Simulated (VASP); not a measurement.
# RaSi2 (Fm-3m) in VASP: further runs, part 2 of 2

VASP 6.6.1.

## 6. Single point, PBEsol

This run uses another cell than the first one, of 32.80 Å³/atom.

INCAR

```
SYSTEM = RaSi2
PREC = Accurate ; ENCUT = 500
EDIFF = 1E-6 ; ISMEAR = 0
SIGMA = 0.05 ; LREAL = .FALSE.
LASPH = .TRUE. ; NELM = 120
ALGO = Normal ; ISIF = 2
LWAVE = .FALSE. ; LCHARG = .FALSE.
GGA = PS ; NBANDS = 16
GGA_COMPAT = .FALSE.
```

KPOINTS

```
regular mesh
0
G
  8 8 8
  0 0 0
```

POSCAR

```
RaSi2
1.0
    0.0000000000      3.6644321171      3.6644321171
    3.6644321171      0.0000000000      3.6644321171
    3.6644321171      3.6644321171      0.0000000000
Ra Si
1 2
Direct
    0.0000000000      0.0000000000      0.0000000000
    0.2500000000      0.2500000000      0.2500000000
    0.7500000000      0.7500000000      0.7500000000
```

Potentials or basis: VASP PAW PBE potentials, release 64 (Ra_sv, Si).

Launch:

```bash
$ cat potpaw_PBE.64/Ra_sv/POTCAR potpaw_PBE.64/Si/POTCAR > POTCAR
$ mpirun -np 1 vasp_std > vasp.out
```

OUTCAR:

```text
SYSTEM = RaSi2
   PREC = Accurate
   ENCUT = 500
   EDIFF = 1E-6
   ISMEAR = 0
   LREAL = .FALSE.
   LASPH = .TRUE.
   NELM = 120
   ISIF = 2
   GGA = PS

 ion  position               nearest neighbor table
   1  0.000  0.000  0.000-   3 3.17   3 3.17   3 3.17   2 3.17   2 3.17   2 3.17   3 3.17   2 3.17

   2  0.250  0.250  0.250-   1 3.17   1 3.17   1 3.17   1 3.17
   3  0.750  0.750  0.750-   1 3.17   1 3.17   1 3.17   1 3.17

  LATTYP: Found a face centered cubic cell.
 ALAT       =     7.3288642342

  Lattice vectors:

 A1 = (   0.0000000000,   3.6644321171,   3.6644321171)
 A2 = (   3.6644321171,   0.0000000000,   3.6644321171)
 A3 = (   3.6644321171,   3.6644321171,   0.0000000000)

Analysis of symmetry for initial positions (statically):
=====================================================================
 Subroutine PRICEL returns:
 Original cell was already a primitive cell.

 Routine SETGRP: Setting up the symmetry group for a
 face centered cubic supercell.

 Subroutine GETGRP returns: Found 48 space group operations
 (whereof 48 operations were pure point group operations)
 out of a pool of 48 trial point group operations.

The static configuration has the point symmetry O_h .

Analysis of symmetry for dynamics (positions and initial velocities):
=====================================================================
 Subroutine PRICEL returns:
 Original cell was already a primitive cell.

 Routine SETGRP: Setting up the symmetry group for a
 face centered cubic supercell.

 Subroutine GETGRP returns: Found 48 space group operations
 (whereof 48 operations were pure point group operations)
 out of a pool of 48 trial point group operations.

The dynamic configuration has the point symmetry O_h .

 Subroutine INISYM returns: Found 48 space group operations
 (whereof 48 operations are pure point group operations),
 and found     1 'primitive' translations

----------------------------------------------------------------------------------------

                                     Primitive cell
[... 116 lines left out ...]
  Thomas-Fermi vector in A             =   2.055552
   LORBIT       =      0    0 simple, 1 ext, 2 COOP (PROOUT), +10 PAW based schemes
   GGA     = PS    functional components
   LHFCALC =     F    Hartree Fock is set to
   AEXX    =    0.0000 exact exchange contribution
   IVDW    =     0    specifies the selected vdW correction
   LEPSILON=     F    determine dielectric tensor
   LRPA    =     F    only Hartree local field effects (RPA)
 non-spin polarized calculation
 Gauss-broadening in eV      SIGMA  =   0.05
  energy-cutoff  :      500.00
  volume of cell :       98.41
 maximum number of plane-waves:      2533
 NGX is ok and might be reduce to    40
   NGX = 19   NGY = 19   NGZ = 19

 number of electron      18.0000001 magnetization

 Free energy of the ion-electron system (eV)
  ---------------------------------------------------
  ext. energy  EPLUGINS =         0.00000000
  ---------------------------------------------------
  free energy    TOTEN  =       -10.31226353 eV

  energy without entropy =      -10.30944711  energy(sigma->0) =      -10.31085532

 E-fermi :   3.3154     XC(G=0):  -8.8873

 val. band max:        3.2714189542   @ k =   0.2500   0.1250   0.0000
 cond. band min:       3.3248863885   @ k =  -0.2500   0.1250   0.0000
 fundamental gap:      0.0534674342
 Fermi energy:         3.3154018770

 k-point     1 :       0.0000    0.0000    0.0000
  band No.  band energies     occupation
      1     -25.4688      2.00000
      2      -7.4618      2.00000
      3      -7.4618      2.00000
      4      -7.4618      2.00000
      5      -4.6411      2.00000
      6      -1.7845      2.00000
[... 433 lines left out ...]
      3      -7.7566      2.00000
      4      -7.5767      2.00000
      5      -3.0824      2.00000
      6      -2.2750      2.00000
[... 8 lines left out ...]
     15       9.3002      0.00000
     16       9.5721      0.00000

 [... further k-points ...]

------------------------ aborting loop because EDIFF is reached ----------------------------------------

  FORCE on cell =-STRESS in cart. coord.  units (eV):
  Direction    XX          YY          ZZ          XY          YZ          ZX
  --------------------------------------------------------------------------------------
  -------------------------------------------------------------------------------------
  Total        0.1835854      0.1835854      0.1835854      0.0000000      0.0000000      0.0000000
  in kB        2.9888127      2.9888127      2.9888127      0.0000000      0.0000000      0.0000000
  external PRESSURE =       2.9888127 kB  Pullay stress =       0.0000000 kB

 VOLUME and BASIS-vectors are now :
 -----------------------------------------------------------------------------
  energy-cutoff  :      500.00
  volume of cell :       98.41
      direct lattice vectors                 reciprocal lattice vectors
     0.000000000  3.664432117  3.664432117    -0.136446790  0.136446790  0.136446790
     3.664432117  0.000000000  3.664432117     0.136446790 -0.136446790  0.136446790
     3.664432117  3.664432117  0.000000000     0.136446790  0.136446790 -0.136446790

 POSITION                                       TOTAL-FORCE (eV/Angst)
 -----------------------------------------------------------------------------------
      0.00000      0.00000      0.00000        -0.000000      0.000000      0.000000
      1.83222      1.83222      1.83222         0.000000      0.000000      0.000000
      5.49665      5.49665      5.49665        -0.000000     -0.000000     -0.000000
 -----------------------------------------------------------------------------------
    total drift:                               -0.000000      0.000000      0.000000

  FREE ENERGIE OF THE ION-ELECTRON SYSTEM (eV)
  ---------------------------------------------------
  free  energy   TOTEN  =       -10.3122635261 eV

  energy  without entropy=      -10.3094471149  energy(sigma->0) =      -10.31085532
```

OSZICAR:

```text
N       E                     dE             d eps       ncg     rms          rms(c)
DAV:   1     0.950082221987E+02    0.95008E+02   -0.66375E+03   928   0.908E+02
DAV:   2    -0.579477138977E+00   -0.95588E+02   -0.90919E+02  1248   0.175E+02
DAV:   3    -0.100487009055E+02   -0.94692E+01   -0.92738E+01  1272   0.579E+01
DAV:   4    -0.103468792535E+02   -0.29818E+00   -0.29778E+00  1528   0.117E+01
DAV:   5    -0.103519892615E+02   -0.51100E-02   -0.51099E-02  1448   0.982E-01    0.170E+01
DAV:   6    -0.103253875365E+02    0.26602E-01   -0.12756E-02  1328   0.554E-01    0.104E+01
DAV:   7    -0.103121234524E+02    0.13264E-01   -0.25074E-02  1208   0.791E-01    0.272E-01
DAV:   8    -0.103121558163E+02   -0.32364E-04   -0.22323E-03  1240   0.273E-01    0.725E-02
DAV:   9    -0.103122444293E+02   -0.88613E-04   -0.26712E-04  1680   0.799E-02    0.175E-01
DAV:  10    -0.103122592283E+02   -0.14799E-04   -0.32484E-05  1160   0.284E-02    0.159E-02
DAV:  11    -0.103122633164E+02   -0.40881E-05   -0.18080E-05  1224   0.200E-02    0.339E-02
DAV:  12    -0.103122635261E+02   -0.20967E-06   -0.13419E-06  1104   0.646E-03
   1 F= -.10312264E+02 E0= -.10310855E+02  d E =-.281641E-02
```

It took 60 s on 1 thread of Intel Xeon 8259CL, shared host; peak memory 0.27 GiB.

What came out:

| Property | Result |
| --- | --- |
| Free energy | -10.3123 eV |
| Pressure | 0.3 GPa |
| Band gap on the k mesh | zero (bands 9 and 10 overlap by 0.41 eV) |

Caveat: the PAW data sets were made with another functional, which shifts forces and pressure a little; spin-orbit coupling is left out, which moves the levels of the heavy elements.

## 7. Summary

| cell | k mesh | gap on the mesh (eV) | pressure (GPa) |
| --- | --- | --- | --- |
| a = 5.323 Å, angles 60.0°, 3 atoms | 4 × 4 × 4 | none | -1.8 |
| a = 5.301 Å, angles 60.0°, 3 atoms | 4 × 4 × 4 | none | -1.6 |
| a = 5.128 Å, angles 60.0°, 3 atoms | 8 × 8 × 8 | none | 1.3 |
| a = 5.163 Å, angles 60.0°, 3 atoms | 8 × 8 × 8 | none | 0.6 |
| a = 5.182 Å, angles 60.0°, 3 atoms | 8 × 8 × 8 | none | 0.3 |

Alike in all rows: task single point; level PBEsol; potentials or basis VASP PAW PBE potentials, release 64 (Ra_sv, Si); no spin polarisation; cutoff (eV) 500; smearing gaussian 0.05 eV.

Caveats: some runs use coarse meshes; the PAW data sets were made with another functional, which shifts forces and pressure a little; spin-orbit coupling is left out, which moves the levels of the heavy elements.

Absolute energies hang on the potentials; compare differences alone.

The gap in the log of VASP goes by the Fermi energy; the results here count the filled bands.